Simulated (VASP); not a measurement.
## Hf36N (a cell with a defect): single point with PBE

System: Hf36N (a cell with a defect).

```
Hf N
1.0
     9.61694    0.00000    0.00000
    -4.80847    8.32851    0.00000
     0.00000    0.00000   10.12154
Hf N
36 1
Direct
  0.11376 0.22332 0.12371
  0.22318 0.11362 0.37679
  0.10997 0.22150 0.62565
  0.22150 0.10994 0.87467
  0.11031 0.55584 0.12306
  0.22307 0.44260 0.37680
  0.11047 0.55600 0.62458
  0.22166 0.44447 0.87475
  0.11028 0.88743 0.12324
  0.22108 0.77697 0.37563
  0.11040 0.88758 0.62441
  0.22262 0.77797 0.87494
  0.44291 0.22347 0.12355
  0.55577 0.11030 0.37717
  0.44473 0.22183 0.62579
  0.55585 0.11021 0.87596
  0.44301 0.55259 0.12367
  0.55248 0.44265 0.37683
  0.44454 0.55613 0.62560
  0.55636 0.44491 0.87469
  0.44491 0.88905 0.12485
  0.55600 0.77881 0.37724
  0.44370 0.88852 0.62542
  0.55553 0.77862 0.87594
  0.77715 0.22160 0.12479
  0.88695 0.10989 0.37719
  0.77770 0.22228 0.62555
  0.88760 0.11047 0.87612
  0.77918 0.55610 0.12325
  0.88914 0.44472 0.37558
  0.77871 0.55596 0.62421
  0.88835 0.44387 0.87470
  0.77709 0.88859 0.12467
  0.88871 0.77728 0.37560
  0.77768 0.88863 0.62577
  0.88859 0.77759 0.87477
  0.33319 0.33314 0.25028
```

| Property | Result |
| --- | --- |
| Program | VASP 6.6.1 |
| Task | single point |
| Functional | PBE |
| Potentials or basis | VASP PAW PBE potentials, release 64 (Hf_pv, N) |
| Cutoff | 520 eV |
| k mesh | 2 × 2 × 2 |
| Occupations | methfessel-paxton, width 0.1 eV |
| Spin | no spin polarisation |
| Dipole correction | no |
| Further INCAR settings | LREAL = Auto; ALGO = Normal; EDIFF = 1e-06; NBANDS = 206 |

* Pressure: 0.2 GPa
* Largest force: 0.073 eV/Å
* Band gap on the k mesh: zero (an odd number of electrons rules out a gap without spin polarisation)

Forces on the atoms (eV/Å):
```
Hf   0.044  0.029  0.035
Hf   0.015  0.059 -0.035
Hf  -0.006  0.002  0.007
Hf  -0.005  0.007 -0.001
Hf  -0.008  0.006 -0.007
Hf   0.060 -0.019 -0.037
Hf  -0.004 -0.001  0.002
Hf   0.003 -0.002 -0.003
Hf  -0.002 -0.007 -0.006
Hf   0.009  0.004 -0.008
Hf  -0.002 -0.005  0.002
Hf  -0.007 -0.005 -0.003
Hf  -0.056  0.026  0.035
Hf   0.008 -0.005  0.012
Hf  -0.001 -0.008  0.000
Hf   0.004  0.001 -0.007
Hf  -0.012 -0.061  0.037
Hf  -0.054 -0.028 -0.042
Hf   0.004  0.000  0.004
Hf   0.000 -0.002  0.002
Hf  -0.001 -0.005  0.007
Hf  -0.004  0.003  0.008
Hf   0.001  0.002  0.002
Hf   0.007  0.001 -0.004
Hf   0.013 -0.007  0.003
Hf   0.005  0.003 -0.001
Hf  -0.001  0.006 -0.001
Hf  -0.002 -0.001 -0.002
Hf  -0.004 -0.004 -0.006
Hf  -0.008 -0.001  0.001
Hf   0.002  0.001  0.008
Hf   0.003 -0.003  0.002
Hf   0.001  0.015  0.003
Hf   0.003  0.004  0.000
Hf   0.007 -0.007 -0.003
Hf  -0.005  0.004  0.001
N   -0.008 -0.003 -0.007
```

Stress tensor (GPa, compression positive):
```
-0.26 -0.01 -0.01
-0.01 -0.24  0.00
-0.01  0.00  1.15
```

Levels at points of the mesh, in eV from the Fermi level:
```csv
k point,band 180,band 181,band 182,band 183,band 184,band 185
"(0.00, 0.00, 0.00)",-0.26,-0.26,-0.22,-0.22,0.02,0.20
"(0.50, 0.00, 0.00)",-0.33,-0.31,-0.18,-0.04,-0.02,0.00
"(0.00, 0.50, 0.00)",-0.33,-0.31,-0.18,-0.04,-0.02,0.00
"(0.50, 0.50, 0.00)",-0.33,-0.31,-0.18,-0.04,-0.02,0.00
"(0.00, 0.00, 0.50)",-0.07,-0.02,-0.02,0.01,0.01,0.01
"(0.50, 0.00, 0.50)",-0.01,0.05,0.07,0.16,0.22,0.26
"(0.00, 0.50, 0.50)",-0.01,0.05,0.08,0.16,0.22,0.26
"(0.50, 0.50, 0.50)",-0.01,0.05,0.08,0.16,0.22,0.26
```

It took 8 min on 1 × NVIDIA H100 80GB with 1 thread of AMD EPYC 7R13 Processor (Zen 3), on a shared host, peak memory 2.1 GiB.

Caveat: the k points lie up to 0.38 Å⁻¹ apart, too coarse for converged energies and pressures of a metal; spin-orbit coupling is left out, which moves the levels of the heavy elements.
